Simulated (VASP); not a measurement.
Input of a VASP 6.6.1 run:

INCAR

```
PREC = Accurate ; ENCUT = 520
EDIFF = 1E-6 ; ISMEAR = 1
SIGMA = 0.3 ; LREAL = False
LASPH = True ; NELM = 60
ALGO = Normal ; ISIF = 2
LWAVE = False ; LCHARG = False
GGA = PS ; NBANDS = 32
```

Contents of KPOINTS:

```
Automatic mesh
0
Gamma
  12 12 12
```

Contents of POSCAR:

```
VN2
1.0
   -2.1507500000      2.1507500000      2.4913500000
    2.1507500000     -2.1507500000      2.4913500000
    2.1507500000      2.1507500000     -2.4913500000
V N
2 4
Direct
    0.2500000000      0.2500000000      0.0000000000
    0.7500000000      0.7500000000      0.0000000000
    0.1151000000      0.6151000000      0.7302000000
    0.6151000000      0.8849000000      0.5000000000
    0.8849000000      0.3849000000      0.2698000000
    0.3849000000      0.1151000000      0.5000000000
```

Potentials or basis: VASP PAW PBE potentials, release 64 (V_sv, N).

Command:

```bash
$ cat potpaw_PBE.64/V_sv/POTCAR potpaw_PBE.64/N/POTCAR > POTCAR
$ mpirun -np 1 vasp_std > vasp.out
```

Estimate the largest force.

0.371 eV/Å.

Estimate the band gap on the k mesh.

zero (bands 23 and 24 overlap by 0.36 eV).

Stress tensor (GPa, compression positive):
```
-10.62   0.00   0.00
  0.00 -10.62   0.00
  0.00   0.00 -11.56
```

Caveat: the cell stands under tension; the PAW data sets were made with another functional, which shifts forces and pressure a little; the run has no spin polarisation. With open d or f shells a metallic result of PBEsol can be an artefact of self-interaction; +U or a hybrid may open a gap.

Cost: the PBEsol single point behind this (6 atoms in its input) took 6.9 min of wall time on one MPI rank of Intel Xeon 8259CL. The host was shared with other jobs, which can slow a run.
